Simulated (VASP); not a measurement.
# Ti (Pm-3m) in VASP: notebook

Ti is run at these levels: PBE; tasks: electric field gradients.

All numbers are computed with VASP 6.6.1; they aren't measurements. Logs are shortened: lines on timing, memory, paths and dates and some standing lists are left out, and cuts for length are marked.

## Step 1: The cell of the first run

The structure is cubic, space group Pm-3m (No. 221). Conventional cell: a = 2.596 Å, b = 2.596 Å, c = 2.596 Å, α = 90.00°, β = 90.00°, γ = 90.00°. Within 3.4 Å of Ti (site symmetry m-3m) lie 6 Ti at 2.60 Å.

## Step 2: Electric field gradients, PBE (volume scaled by 0.95)

INCAR reads:

```
SYSTEM = Ti
PREC = Accurate
ENCUT = 520
EDIFF = 1E-8
ISMEAR = -1
SIGMA = 0.05
LREAL = .FALSE.
LASPH = .TRUE.
NELM = 100
ALGO = Normal
ISIF = 2
LWAVE = .FALSE.
LCHARG = .FALSE.
GGA = PE
LEFG = .TRUE.
NBANDS = 12
```

KPOINTS reads:

```
regular mesh
0
G
  15 15 15
  0 0 0
```

POSCAR reads:

```
Ti
1.0
    2.5956982407      0.0000000000      0.0000000000
    0.0000000000      2.5956982407      0.0000000000
    0.0000000000      0.0000000000      2.5956982407
Ti
1
Direct
    0.0000000000      0.0000000000      0.0000000000
```

Potentials or basis: VASP PAW PBE potentials, release 64 (Ti_sv).

On the command line:

```
cat potpaw_PBE.64/Ti_sv/POTCAR > POTCAR
mpirun -np 1 vasp_std > vasp.out
```

OUTCAR:

```text
SYSTEM = Ti
   PREC = Accurate
   ENCUT = 520
   EDIFF = 1E-8
   ISMEAR = -1
   LREAL = .FALSE.
   LASPH = .TRUE.
   NELM = 100
   ISIF = 2
   GGA = PE

 ion  position               nearest neighbor table
   1  0.000  0.000  0.000-

  LATTYP: Found a simple cubic cell.
 ALAT       =     2.5956982407

  Lattice vectors:

 A1 = (   2.5956982407,   0.0000000000,   0.0000000000)
 A2 = (   0.0000000000,   2.5956982407,   0.0000000000)
 A3 = (   0.0000000000,   0.0000000000,   2.5956982407)

Analysis of symmetry for initial positions (statically):
=====================================================================
 Subroutine PRICEL returns:
 Original cell was already a primitive cell.

 Routine SETGRP: Setting up the symmetry group for a
 simple cubic supercell.

 Subroutine GETGRP returns: Found 48 space group operations
 (whereof 48 operations were pure point group operations)
 out of a pool of 48 trial point group operations.

The static configuration has the point symmetry O_h .

Analysis of symmetry for dynamics (positions and initial velocities):
=====================================================================
 Subroutine PRICEL returns:
 Original cell was already a primitive cell.

 Routine SETGRP: Setting up the symmetry group for a
 simple cubic supercell.

 Subroutine GETGRP returns: Found 48 space group operations
 (whereof 48 operations were pure point group operations)
 out of a pool of 48 trial point group operations.

The dynamic configuration has the point symmetry O_h .

 Subroutine INISYM returns: Found 48 space group operations
 (whereof 48 operations are pure point group operations),
 and found     1 'primitive' translations

----------------------------------------------------------------------------------------

                                     Primitive cell

  volume of cell :      17.4889

  direct lattice vectors                    reciprocal lattice vectors
     2.595698241  0.000000000  0.000000000     0.385252794  0.000000000  0.000000000
     0.000000000  2.595698241  0.000000000     0.000000000  0.385252794  0.000000000
     0.000000000  0.000000000  2.595698241     0.000000000  0.000000000  0.385252794

  length of vectors
     2.595698241  2.595698241  2.595698241     0.385252794  0.385252794  0.385252794

  position of ions in fractional coordinates (direct lattice)
     0.000000000  0.000000000  0.000000000

  ion indices of the primitive-cell ions
   primitive index   ion index
                 1           1

----------------------------------------------------------------------------------------

 KPOINTS: regular mesh

Automatic generation of k-mesh.
 Grid dimensions read from file:
 generate k-points for:   15   15   15

 Generating k-lattice:

  Cartesian coordinates                     Fractional coordinates (reciprocal lattice)
     0.025683520  0.000000000  0.000000000     0.066666667  0.000000000  0.000000000
     0.000000000  0.025683520  0.000000000     0.000000000  0.066666667  0.000000000
     0.000000000  0.000000000  0.025683520     0.000000000  0.000000000  0.066666667

  Length of vectors
     0.025683520  0.025683520  0.025683520

  Shift w.r.t. Gamma in fractional coordinates (k-lattice)
     0.000000000  0.000000000  0.000000000

 Subroutine IBZKPT returns following result:
 ===========================================

 Found    120 irreducible k-points:

 Following reciprocal coordinates:
            Coordinates               Weight
  0.000000  0.000000  0.000000      1.000000
  0.066667  0.000000  0.000000      6.000000
  0.133333  0.000000  0.000000      6.000000
  0.200000  0.000000  0.000000      6.000000
  0.266667  0.000000  0.000000      6.000000
  0.333333  0.000000  0.000000      6.000000
[... 16 lines left out ...]
  0.266667  0.200000  0.000000     24.000000
  0.333333  0.200000  0.000000     24.000000
 [... further k-points ...]
   k-points           NKPTS =    120   k-points in BZ     NKDIM =    120   number of bands    NBANDS=     12
   number of dos      NEDOS =    301   number of ions     NIONS =      1
   total plane-waves  NPLWV =   8000
   dimension x,y,z NGX =    20 NGY =   20 NGZ =   20
   dimension x,y,z NGXF=    40 NGYF=   40 NGZF=   40
   ions per type =               1
   NGX,Y,Z   is equivalent  to a cutoff of  12.81, 12.81, 12.81 a.u.
   NGXF,Y,Z  is equivalent  to a cutoff of  25.62, 25.62, 25.62 a.u.
 SYSTEM =  Ti
   PREC   = accura    normal or accurate (medium, high low for compatibility)
   ISTART =      0    job   : 0-new  1-cont  2-samecut
   ICHARG =      2    charge: 1-file 2-atom 10-const
   ISPIN  =      1    spin polarized calculation?
   LNONCOLLINEAR =      F non collinear calculations
   LSORBIT =      F    spin-orbit coupling
   LASPH  =      T    aspherical Exc in radial PAW
   ENCUT  =  520.0 eV  38.22 Ry    6.18 a.u.   4.83  4.83  4.83*2*pi/ulx,y,z
   NELM   =    100;   NELMIN=  2; NELMDL= -5     # of ELM steps
   EDIFF  = 0.1E-07   stopping-criterion for ELM
   LREAL  =      F    real-space projection
   EDIFFG = 0.1E-06   stopping-criterion for IOM
   NSW    =      0    number of steps for IOM
   IBRION =     -1    ionic relax: 0-MD 1-quasi-New 2-CG
   NFREE  =      0    steps in history (QN), initial steepest desc. (CG)
   ISIF   =      2    stress and relaxation
   ISYM   =      2    0-nonsym 1-usesym 2-fastsym
   POTIM  = 0.5000    time-step for ionic-motion
   TEBEG  =    0.0;   TEEND  =   0.0 temperature during run
   PSTRESS=    0.0 pullay stress
   NELECT =      12.0000    total number of electrons
   NUPDOWN=      -1.0000    fix difference up-down
   EMIN   =  10.00;   EMAX   =-10.00  energy-range for DOS
   EFERMI =   0.00;   METHOD = LEGACY
   ISMEAR =    -1;   SIGMA  =   0.05  broadening in eV -4-tet -1-fermi 0-gaus
   EFERMI_NEDOS =   21; number of points for ismear=-14 and -15
   IALGO  =     38    algorithm
   IMIX   =      4    mixing-type and parameters
     AMIX     =   0.40;   BMIX     =  1.00
     AMIX_MAG =   1.60;   BMIX_MAG =  1.00
  volume/ion in A,a.u.               =      17.49       118.02
  Fermi-wavevector in a.u.,A,eV,Ry     =   1.443935  2.728642 28.367452  2.084949
  Thomas-Fermi vector in A             =   2.562287
   LORBIT       =      0    0 simple, 1 ext, 2 COOP (PROOUT), +10 PAW based schemes
   GGA     = PE    functional components
   LHFCALC =     F    Hartree Fock is set to
   AEXX    =    0.0000 exact exchange contribution
   IVDW    =     0    specifies the selected vdW correction
   LEPSILON=     F    determine dielectric tensor
   LRPA    =     F    only Hartree local field effects (RPA)
 non-spin polarized calculation
  energy-cutoff  :      520.00
  volume of cell :       17.49
 maximum number of plane-waves:       487
 NGX is ok and might be reduce to    20
   NGX =  9   NGY =  9   NGZ =  9

 number of electron      11.9999999 magnetization

 Free energy of the ion-electron system (eV)
  ---------------------------------------------------
  ext. energy  EPLUGINS =         0.00000000
  ---------------------------------------------------
  free energy    TOTEN  =        -6.99633775 eV

  energy without entropy =       -6.97624510  energy(sigma->0) =       -6.98629142

 E-fermi :   8.0401     XC(G=0): -11.3572

 val. band max:        8.0298891157   @ k =   0.3333   0.3333   0.3333
 cond. band min:       8.0439459996   @ k =   0.4000   0.3333   0.2667
 fundamental gap:      0.0140568839
 Fermi energy:         8.0401495304

 k-point     1 :       0.0000    0.0000    0.0000
  band No.  band energies     occupation
      1     -48.4508      2.00000
      2     -24.1639      2.00000
      3     -24.1639      2.00000
      4     -24.1639      2.00000
      5       2.2422      2.00000
      6       6.6757      2.00000
      7       6.6757      2.00000
      8      12.1951      0.00000
      9      12.1951      0.00000
     10      12.1951      0.00000
     11      24.3039      0.00000
     12      24.3039      0.00000

 k-point     2 :       0.0667    0.0000    0.0000
  band No.  band energies     occupation
      1     -48.4444      2.00000
      2     -24.2092      2.00000
      3     -24.1600      2.00000
      4     -24.1600      2.00000
      5       2.3629      2.00000
      6       6.7057      2.00000
      7       6.7659      2.00000
      8      12.0901      0.00000
      9      12.0901      0.00000
     10      12.2028      0.00000
     11      23.3754      0.00000
     12      24.4989      0.00000

 k-point     3 :       0.1333    0.0000    0.0000
  band No.  band energies     occupation
      1     -48.4264      2.00000
      2     -24.3362      2.00000
      3     -24.1491      2.00000
      4     -24.1491      2.00000
      5       2.7127      2.00000
      6       6.7918      2.00000
      7       7.0222      2.00000
      8      11.8059      0.00000
      9      11.8059      0.00000
     10      12.2247      0.00000
     11      21.6022      0.00000
     12      25.0540      0.00000

 k-point     4 :       0.2000    0.0000    0.0000
  band No.  band energies     occupation
      1     -48.3997      2.00000
      2     -24.5203      2.00000
      3     -24.1330      2.00000
      4     -24.1330      2.00000
      5       3.2578      2.00000
      6       6.9222      2.00000
      7       7.3962      1.99999
      8      11.4163      0.00000
      9      11.4163      0.00000
     10      12.2571      0.00000
     11      19.7895      0.00000
     12      25.8986      0.00000

 k-point     5 :       0.2667    0.0000    0.0000
  band No.  band energies     occupation
      1     -48.3688      2.00000
      2     -24.7276      2.00000
      3     -24.1144      2.00000
      4     -24.1144      2.00000
      5       3.9506      2.00000
      6       7.0772      2.00000
      7       7.7941      1.98551
      8      11.0038      0.00000
      9      11.0038      0.00000
     10      12.2946      0.00000
     11      18.1906      0.00000
     12      26.7061      0.00000
[... 228 lines left out ...]
      1     -48.2795      2.00000
      2     -25.1269      2.00000
      3     -24.2359      2.00000
      4     -24.0612      2.00000
      5       6.5028      2.00000
      6       7.3295      2.00000
      7       7.8316      1.96960
      8      10.2957      0.00000
      9      10.8375      0.00000
     10      12.0516      0.00000
     11      15.7493      0.00000
     12      24.6121      0.00000

 k-point    22 :       0.2000    0.2000    0.0000
  band No.  band energies     occupation
      1     -48.3494      2.00000
      2     -24.4972      2.00000
      3     -24.4655      2.00000
      4     -24.1028      2.00000
      5       4.1673      2.00000
      6       7.3314      2.00000
      7       7.9896      1.46667
      8      10.5951      0.00000
      9      11.4137      0.00000
     10      11.6307      0.00000
     11      20.3461      0.00000
     12      21.4162      0.00000

 k-point    23 :       0.2667    0.2000    0.0000
  band No.  band energies     occupation
      1     -48.3190      2.00000
      2     -24.6853      2.00000
      3     -24.4567      2.00000
      4     -24.0847      2.00000
      5       4.7538      2.00000
      6       7.4516      1.99998
      7       8.3911      0.00179
      8      10.3420      0.00000
      9      11.1030      0.00000
     10      11.6097      0.00000
     11      18.9550      0.00000
     12      21.7819      0.00000

 k-point    24 :       0.3333    0.2000    0.0000
  band No.  band energies     occupation
      1     -48.2897      2.00000
      2     -24.8747      2.00000
      3     -24.4350      2.00000
      4     -24.0673      2.00000
      5       5.3862      2.00000
      6       7.4979      1.99996
      7       8.5564      0.00007
      8      10.4872      0.00000
      9      10.7649      0.00000
     10      11.6554      0.00000
     11      17.5178      0.00000
     12      22.4761      0.00000

 [... further k-points ...]
[... 5 lines left out ...]
  --------------------------------------------------------------------------------------
  -------------------------------------------------------------------------------------
  Total        0.4529278      0.4529278      0.4529278      0.0000000      0.0000000      0.0000000
  in kB       41.4932043     41.4932043     41.4932043      0.0000000      0.0000000      0.0000000
  external PRESSURE =      41.4932043 kB  Pullay stress =       0.0000000 kB

 VOLUME and BASIS-vectors are now :
 -----------------------------------------------------------------------------
  energy-cutoff  :      520.00
  volume of cell :       17.49
      direct lattice vectors                 reciprocal lattice vectors
     2.595698241  0.000000000  0.000000000     0.385252794  0.000000000  0.000000000
     0.000000000  2.595698241  0.000000000     0.000000000  0.385252794  0.000000000
     0.000000000  0.000000000  2.595698241     0.000000000  0.000000000  0.385252794

 POSITION                                       TOTAL-FORCE (eV/Angst)
 -----------------------------------------------------------------------------------
      0.00000      0.00000      0.00000         0.000000      0.000000      0.000000
 -----------------------------------------------------------------------------------
    total drift:                               -0.000000      0.000000      0.000000

  FREE ENERGIE OF THE ION-ELECTRON SYSTEM (eV)
  ---------------------------------------------------
  free  energy   TOTEN  =        -6.9963377480 eV

  energy  without entropy=       -6.9762451013  energy(sigma->0) =       -6.98629142

 Electric field gradients (V/A^2)
---------------------------------------------------------------------
 ion       V_xx      V_yy      V_zz      V_xy      V_xz      V_yz
---------------------------------------------------------------------
   1       0.000    -0.000     0.000     0.000     0.000     0.000
---------------------------------------------------------------------

 Electric field gradients after diagonalization (V/A^2)
 (convention: |V_zz| > |V_xx| > |V_yy|)
----------------------------------------------------------------------
 ion       V_xx      V_yy      V_zz     asymmetry (V_yy - V_xx)/ V_zz
----------------------------------------------------------------------
   1      -0.000     0.000     0.000       1.026
----------------------------------------------------------------------

           NMR quadrupolar parameters

 Cq : quadrupolar parameter    Cq=e*Q*V_zz/h
 eta: asymmetry parameters     (V_yy - V_xx)/ V_zz
 Q  : nuclear electric quadrupole moment in mb (millibarn)
----------------------------------------------------------------------
 ion       Cq(MHz)       eta       Q (mb)
----------------------------------------------------------------------
   1       0.000       1.026       1.000
----------------------------------------------------------------------
```

It took 9.3 s on 1 thread of Intel Xeon 6975P-C (Granite Rapids), shared host; peak memory 0.14 GiB.

Results:

| Property | Result |
| --- | --- |
| Free energy | -6.9963 eV |
| Pressure | 4.1 GPa |
| Band gap on the k mesh | zero (band 6 reaches 8.72 eV, above the bottom of band 7 at 6.68 eV) |

Levels at points of the mesh, in eV from the Fermi level:
```csv
k point,band 4,band 5,band 6,band 7,band 8,band 9
"(0.00, 0.00, 0.00)",-32.20,-5.80,-1.36,-1.36,4.15,4.15
```

Caveat: without QUAD_EFG the Cq values of the log hold for a quadrupole moment of 1 mb, not for the nuclei.

## Step 3: Electric field gradients, PBE (volume scaled by 0.975)

INCAR reads:

```
PREC = Accurate ; ENCUT = 520
EDIFF = 1E-8 ; ISMEAR = -1
SIGMA = 0.05 ; LREAL = False
LASPH = True ; NELM = 100
ALGO = Normal ; ISIF = 2
LWAVE = False ; LCHARG = False
GGA = PE ; LEFG = True
NBANDS = 12
```

KPOINTS reads:

```
regular mesh
0
Gamma
  15 15 15
```

POSCAR reads:

```
Ti
1.0
    2.6182706627      0.0000000000      0.0000000000
    0.0000000000      2.6182706627      0.0000000000
    0.0000000000      0.0000000000      2.6182706627
Ti
1
Direct
    0.0000000000      0.0000000000      0.0000000000
```

Potentials or basis: VASP PAW PBE potentials, release 64 (Ti_sv).

On the command line:

```
cat potpaw_PBE.64/Ti_sv/POTCAR > POTCAR
mpirun -np 1 vasp_std > vasp.out
```

OUTCAR:

```text
PREC = Accurate
   ENCUT = 520
   EDIFF = 1E-8
   ISMEAR = -1
   LREAL = False
   LASPH = True
   NELM = 100
   ISIF = 2
   GGA = PE

 ion  position               nearest neighbor table
   1  0.000  0.000  0.000-

  LATTYP: Found a simple cubic cell.
 ALAT       =     2.6182706627

  Lattice vectors:

 A1 = (   2.6182706627,   0.0000000000,   0.0000000000)
 A2 = (   0.0000000000,   2.6182706627,   0.0000000000)
[... 565 lines left out ...]
 -----------------------------------------------------------------------------------
    total drift:                                0.000000      0.000000      0.000000

  FREE ENERGIE OF THE ION-ELECTRON SYSTEM (eV)
  ---------------------------------------------------
  free  energy   TOTEN  =        -7.0051562738 eV

  energy  without entropy=       -6.9845848747  energy(sigma->0) =       -6.99487057

 Electric field gradients (V/A^2)
---------------------------------------------------------------------
 ion       V_xx      V_yy      V_zz      V_xy      V_xz      V_yz
---------------------------------------------------------------------
   1       0.000     0.000     0.000    -0.000     0.000    -0.000
---------------------------------------------------------------------

 Electric field gradients after diagonalization (V/A^2)
 (convention: |V_zz| > |V_xx| > |V_yy|)
----------------------------------------------------------------------
 ion       V_xx      V_yy      V_zz     asymmetry (V_yy - V_xx)/ V_zz
----------------------------------------------------------------------
   1       0.000     0.000     0.000      -0.709
----------------------------------------------------------------------

           NMR quadrupolar parameters

 Cq : quadrupolar parameter    Cq=e*Q*V_zz/h
 eta: asymmetry parameters     (V_yy - V_xx)/ V_zz
 Q  : nuclear electric quadrupole moment in mb (millibarn)
----------------------------------------------------------------------
 ion       Cq(MHz)       eta       Q (mb)
----------------------------------------------------------------------
   1       0.000      -0.709       1.000
----------------------------------------------------------------------
```

stdout:

```text
POSCAR found type information on POSCAR Ti
 POSCAR found :  1 types and       1 ions
 scaLAPACK will be used
 LDA part: xc-table for (Slater+PW92), standard interpolation
 POSCAR, INCAR and KPOINTS ok, starting setup
 FFT: planning ... GRIDC
 FFT: planning ... GRID_SOFT
 FFT: planning ... GRID
 WAVECAR not read
 entering main loop
ion   1
```

It took 9.1 s on 1 thread of Intel Xeon 6975P-C (Granite Rapids), shared host; peak memory 0.13 GiB.

Results:

```
Free energy            : -7.0052 eV
Pressure               : 1.9 GPa
Band gap on the k mesh : zero (band 6 reaches 8.44 eV, above the bottom of band 7 at 6.46 eV)
```

Caveat: without QUAD_EFG the Cq values of the log hold for a quadrupole moment of 1 mb, not for the nuclei.

(Continued in part 2 of 2.)
